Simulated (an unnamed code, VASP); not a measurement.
## Sb: VASP beside the unnamed code

```
Sb
1.0
     2.14830    1.24032    3.66578
    -2.14830    1.24032    3.66578
     0.00000   -2.48064    3.66578
Sb
2
Direct
  0.23537 0.23537 0.23537
  0.76463 0.76463 0.76463
```

Alike in both runs: functional LDA; k mesh 9 × 9 × 9; occupations gaussian, width 0.01 eV; no spin polarisation.

The unnamed code relaxed the structure, and its values are those at the end. VASP's run is a single point on that final structure, the one shown.

|  | VASP | unnamed code |
| --- | --- | --- |
| version | VASP 6.6.1 | unnamed code |
| potentials or method | VASP PAW LDA potentials, release 64 (Sb) | scalar-relativistic, plane waves, PAW |
| plane-wave cutoff (eV) | 520 | 420 |
| valence electrons in the cell | 10 | 30 |

```tsv
	VASP	unnamed code	unnamed code less VASP
gap on the k mesh at the Fermi level (eV)	0.04	0.06	+0.019
least direct gap on the mesh (eV)	0.45	0.46	+0.015
pressure (GPa)	0.3	0.0	-0.29
rms of the force components (eV/Å)	0.036	0.000	-0.0358
```

The unnamed code warns that its potentials were made for another functional, while VASP's fit it. LDA's correlation is that of Perdew and Zunger in VASP and of Perdew and Wang (1992) in the unnamed code. VASP's potentials hold 10 valence electrons a cell and the unnamed code's 30, so a difference there can come from the potentials and not from the codes.

Spin-orbit coupling is off throughout.

Cost of the runs:

- unnamed code: 8.7 s of wall time on 2 threads of an Intel Xeon at 2.3 GHz, started by `dft run input.yaml --threads 2 --pin off --max-ram 6144MiB --backend cpu --events-out ev --progress --plain --runs-dir out`.

Each time is that of a single run on a host shared with other jobs, which can slow it. The unnamed code's time covers its whole relaxation, of 4 steps. The unnamed code was a development build. These times show the scale of the cost.
